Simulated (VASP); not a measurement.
Write the native input for VASP 6.6.1 that does the following.

```yaml
Task: single point
Functional: r2SCAN
Dispersion: D3(BJ)
Potentials_or_basis: VASP PAW PBE potentials, release 64 (Mo_sv, S)
Cutoff: 520 eV
k_mesh: 15 × 15 × 4
Occupations: gaussian, width 0.02 eV
Spin: no spin polarisation
Dipole_correction: no
Further_INCAR_settings: ALGO = Normal; EDIFF = 1e-06; NBANDS = 35
```

Crystal: MoS2.

```xyz
6
Lattice="3.0984 0.0000 0.0000 -1.5492 2.6833 0.0000 0.0000 0.0000 11.4456" Properties=species:S:1:pos:R:3 pbc="T T T"
Mo    0.0000    1.7889    2.8614
Mo    1.5492    0.8944    8.5842
S     0.0000    1.7889    7.0265
S     1.5492    0.8944    1.3038
S     0.0000    1.7889   10.1418
S     1.5492    0.8944    4.4190
```

These files were run (other wordings do the same):

POSCAR

```
MoS2
1.0
    3.0984384963      0.0000000000      0.0000000000
   -1.5492192482      2.6833264499      0.0000000000
    0.0000000000      0.0000000000     11.4455503450
Mo S
2 4
Direct
    0.3333333333      0.6666666667      0.2500000000
    0.6666666667      0.3333333333      0.7500000000
    0.3333333333      0.6666666667      0.6139093144
    0.6666666667      0.3333333333      0.1139093144
    0.3333333333      0.6666666667      0.8860906856
    0.6666666667      0.3333333333      0.3860906856
```

INCAR.step1

```
SYSTEM = MoS2
PREC = Accurate ; ENCUT = 520
ISMEAR = 0 ; SIGMA = 0.02
LREAL = .False. ; LASPH = .True.
NELM = 80 ; NBANDS = 35
GGA = PE ; ALGO = Normal
EDIFF = 1E-4 ; LWAVE = .True.
LCHARG = .False.
```

INCAR.step2

```
SYSTEM = MoS2
PREC = Accurate ; ENCUT = 520
EDIFF = 1E-6 ; ISMEAR = 0
SIGMA = 0.02 ; LREAL = .False.
LASPH = .True. ; NELM = 80
ALGO = Normal ; ISIF = 2
LWAVE = .False. ; LCHARG = .False.
METAGGA = R2SCAN ; LMIXTAU = .True.
IVDW = 12 ; VDW_S6 = 1.0
VDW_S8 = 0.78981345 ; VDW_A1 = 0.49484001
VDW_A2 = 5.73083694 ; NBANDS = 35
ISTART = 1
```

KPOINTS

```
Automatic mesh
0
Gamma
  15 15 4
  0 0 0
```

Potentials or basis: VASP PAW PBE potentials, release 64 (Mo_sv, S).

The run is started by

```console
$ cat potpaw_PBE.64/Mo_sv/POTCAR potpaw_PBE.64/S/POTCAR > POTCAR
$ cp INCAR.step1 INCAR
$ mpirun -np 1 vasp_std > vasp.out
$ cp INCAR.step2 INCAR
$ mpirun -np 1 vasp_std > vasp.out
```

It gave:

| Quantity | Value |
| --- | --- |
| Pressure | 9.7 GPa |
| Band gap on the k mesh | 0.58 eV (least direct gap 1.93 eV) |
| Dispersion energy per atom | -0.228 eV |

Caveat: the cell stands under pressure; the PAW data sets were made with another functional, which shifts forces and pressure a little.

Run time: 11 min on 1 thread of Intel(R) Xeon(R) Platinum 8488C (Sapphire Rapids), on a shared host, peak memory 0.37 GiB.
